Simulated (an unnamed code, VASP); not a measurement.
## Sb: VASP beside the unnamed code

The input INCAR:

```
PREC = Accurate
ENCUT = 500
EDIFF = 1E-6
ISMEAR = -1
SIGMA = 0.05
LREAL = False
LASPH = True
NELM = 120
ALGO = Normal
ISIF = 2
LWAVE = False
LCHARG = False
GGA = PS
NBANDS = 8
GGA_COMPAT = False
```

KPOINTS

```
regular mesh
0
Gamma
  8 8 8
```

Contents of POSCAR:

```
Sb
1.0
    3.1600000000      0.0316000000      0.0000000000
    0.0316000000      3.1600000000      0.0000000000
    0.0000000000      0.0000000000      3.1600000000
Sb
1
Direct
    0.0000000000      0.0000000000      0.0000000000
```

The input input.yaml:

```yaml
crystal:
  lattice:
    - [3.16, 0.0316, 0.0]
    - [0.0316, 3.16, 0.0]
    - [0.0, 0.0, 3.16]
  atoms:
    - { symbol: Sb, position: [0.0, 0.0, 0.0] }
kpoints:
  mp_grid: { grid: [8, 8, 8] }
  band_path:
    path:
      - [0.0, 0.0, 0.0]
      - [0.4901970395, -0.4901970395, 0.0]
      - [0.0, -0.5, 0.0]
      - [0.0, -0.5, -0.5]
      - [0.4901970395, -0.4901970395, -0.5]
      - [0.0, 0.0, -0.5]
      - [0.0, 0.0, 0.0]
      - [-0.5, -0.5, 0.0]
    npoints: 12
scf:
  occupations: { method: fermi_dirac, width: 0.05 }
hamiltonian:
  xc: pbesol
  pseudopotentials: { kind: all_electron, lapw: { basis_error: 0.001 } }
output:
  forces: true
  stress: true
  eigenvalues: true
```

Change from the starting cell: strain_shear_xy = 0.02.

Alike in both runs: functional PBEsol; k mesh 8 × 8 × 8; occupations fermi-dirac, width 0.05 eV; no spin polarisation.

```csv
,VASP,unnamed code
version,VASP 6.6.1,unnamed code
potentials or method,"VASP PAW PBE potentials, release 64 (Sb), cutoff 500 eV","all-electron LAPW, scalar-relativistic"
task,single point,band structure
```

|  | VASP | unnamed code | unnamed code less VASP |
| --- | --- | --- | --- |
| gap on the k mesh at the Fermi level (eV) | none | none | - |
| pressure (GPa) | -4.6 | -4.7 | -0.03 |
| traceless stress, the component that is largest in VASP (GPa) | 0.06 | 0.06 | 0.000 |

VASP's potentials were made for PBE, not for PBEsol. A gap of «none» marks a metal or a gap that the smearing closes. The unnamed code ran all-electron here, and VASP with PAW potentials.

Neither program's run includes spin-orbit coupling.

Cost of the runs:

- unnamed code: 10 s of wall time on 1 thread of an Arm Neoverse V1, started by `dft run input.yaml --threads 1 --pin off --max-ram 3072MiB --backend cpu --events-out ev --progress --plain --runs-dir out`.

Each time is that of a single run on a shared host, so it is rough. A time includes anything else that the run computed. The unnamed code was a development build.
